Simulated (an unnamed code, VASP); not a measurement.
## Li2As5: VASP beside the unnamed code

Contents of INCAR:

```
SYSTEM = Li2As5
ALGO = Normal ; EDIFF = 1E-7
EDIFFG = -0.04 ; ENCUT = 600
GGA = PE ; IBRION = 2
ISIF = 3 ; ISMEAR = 0
LASPH = .TRUE. ; LCHARG = .FALSE.
LREAL = .FALSE. ; LWAVE = .FALSE.
NELM = 80 ; NSW = 90
PREC = Accurate ; SIGMA = 0.1
```

The input KPOINTS:

```
k-points
0
G
  3 3 4
  0 0 0
```

File POSCAR:

```
Li2As5
1.0
    5.9597864300      0.0000000000      0.0000000000
   -2.9798932100      5.1613264500      0.0000000000
    0.0000000000      0.0000000000      5.0925423500
Li As
2 5
Direct
    0.0000000000      0.0000000000      0.6699625000
    0.0000000000      0.0000000000      0.3300375000
    0.3333333300      0.6666666700      0.5000000000
    0.6666666700      0.3333333300      0.5000000000
    0.5000000000      0.0000000000      0.5000000000
    0.0000000000      0.5000000000      0.5000000000
    0.5000000000      0.5000000000      0.5000000000
```

Input for the unnamed code:

```yaml
crystal:
  lattice:
    - [5.95978643, 0.0, 0.0]
    - [-2.97989321, 5.16132645, 0.0]
    - [0.0, 0.0, 5.09254235]
  atoms:
    - { symbol: Li, position: [0.0, 0.0, 0.6699625] }
    - { symbol: Li, position: [0.0, 0.0, 0.3300375] }
    - { symbol: As, position: [0.33333333, 0.66666667, 0.5] }
    - { symbol: As, position: [0.66666667, 0.33333333, 0.5] }
    - { symbol: As, position: [0.5, 0.0, 0.5] }
    - { symbol: As, position: [0.0, 0.5, 0.5] }
    - { symbol: As, position: [0.5, 0.5, 0.5] }
basis:
  ecutwfc: 420
kpoints:
  mp_grid: { grid: [3, 3, 4] }
hamiltonian:
  xc: pbe
scf:
  occupations: { method: gaussian, width: 0.1 }
  lower_state_search: "off"
output:
  forces: true
  stress: true
  eigenvalues: true
relax:
  adjacent_minimum: "off"
  f_tol: 0.04
  max_steps: 70
  cell: { stress_tol: 0.4 }
```

Alike in both runs: task relaxation of cell and atoms; functional PBE; k mesh 3 × 3 × 4; occupations gaussian, width 0.1 eV; no spin polarisation.

|  | VASP | unnamed code |
| --- | --- | --- |
| version | VASP 6.6.1 | unnamed code |
| potentials or method | VASP PAW PBE potentials, release 64 (Li_sv, As) | scalar-relativistic, plane waves, PAW |
| plane-wave cutoff (eV) | 600 | 420 |
| valence electrons in the cell | 31 | 81 |

|  | VASP | unnamed code | unnamed code less VASP |
| --- | --- | --- | --- |
| gap on the k mesh at the Fermi level, each at its own relaxed structure (eV) | none | none | - |
| relaxed volume (Å³/atom) | 52.23 | 50.47 | -1.764 |
| relaxed length of the cell vector where the two differ most in proportion (Å) | 6.315 | 5.990 | -0.3257 |

A gap of «none» marks a metal or a gap that the smearing closes. One of these differences is far larger than is usual between the two programs; its cause wasn't traced. VASP's potentials hold 31 valence electrons a cell and the unnamed code's 81, so a difference there can come from the potentials and not from the codes.

The k mesh is coarse, so the values compare programs but aren't converged. Noted on VASP's run: the cutoff is under 1.25 times that of the potentials, so the pressure is a little rough; the volume moved by over 15 %.

Wall times: PBE cell relaxation in the unnamed code, 31 s on one thread of AMD EPYC 9R45 (Zen 5). Each time covers all that its run computed. The hosts were shared with other jobs. The unnamed code was a development build.
